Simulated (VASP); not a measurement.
Wanted: the native input for a VASP 6.6.1 run.

| Item | Value |
| --- | --- |
| Task | single point |
| Functional | LDA |
| Potentials or basis | VASP PAW LDA potentials, release 64 (Rh_pv, N) |
| Cutoff | 600 eV |
| k mesh | 7 × 7 × 7 |
| Occupations | gaussian, width 0.05 eV |
| Spin | collinear spin, ferromagnetic start |
| Starting moments | [0.52, 0.0] μB |
| Hubbard terms | Rh d U = 4.0 eV |
| Dipole correction | no |
| Further INCAR settings | ALGO = Normal; EDIFF = 1e-06; NBANDS = 21 |

The structure of RhN lies in POSCAR:

```
RhN
1.0
    0.0000000000      2.4310503900      2.4310503900
    2.4310503900      0.0000000000      2.4310503900
    2.4310503900      2.4310503900      0.0000000000
Rh N
1 1
Direct
    0.0000000000      0.0000000000      0.0000000000
    0.2500000000      0.2500000000      0.2500000000
```

The input as run:

INCAR

```
SYSTEM = RhN
PREC = Accurate ; ENCUT = 600
EDIFF = 1E-6 ; ISMEAR = 0
SIGMA = 0.05 ; LREAL = .FALSE.
LASPH = .TRUE. ; NELM = 200
ALGO = Normal ; ISIF = 2
LWAVE = .FALSE. ; LCHARG = .FALSE.
ISPIN = 2 ; MAGMOM = 0.52 0
LORBIT = 11 ; LMAXMIX = 4
LDAU = .TRUE. ; LDAUTYPE = 2
LDAUL = 2 -1 ; LDAUU = 4 0
LDAUJ = 0 0 ; LDAUPRINT = 1
NBANDS = 21 ; GGA_COMPAT = .FALSE.
```

KPOINTS

```
regular mesh
0
G
  7 7 7
  0 0 0
```

Potentials or basis: VASP PAW LDA potentials, release 64 (Rh_pv, N).

Command:

```sh
$ cat potpaw_LDA.64/Rh_pv/POTCAR potpaw_LDA.64/N/POTCAR > POTCAR
$ mpirun -np 1 vasp_std > vasp.out
```

Results of the run:

```
Pressure                                              : -37.0 GPa
Net moment                                            : 0.16 μB per cell
Site moments                                          : Rh +0.14; N +0.01 μB
Valence electrons inside the program's atomic spheres : Rh 13.67; N 3.45
```

Caveat: the cell stands under tension; a moment this small can come from the mesh or the smearing.

Run time: 22 s on 1 thread of Intel Xeon 8481C (shared host), peak memory 0.16 GiB.
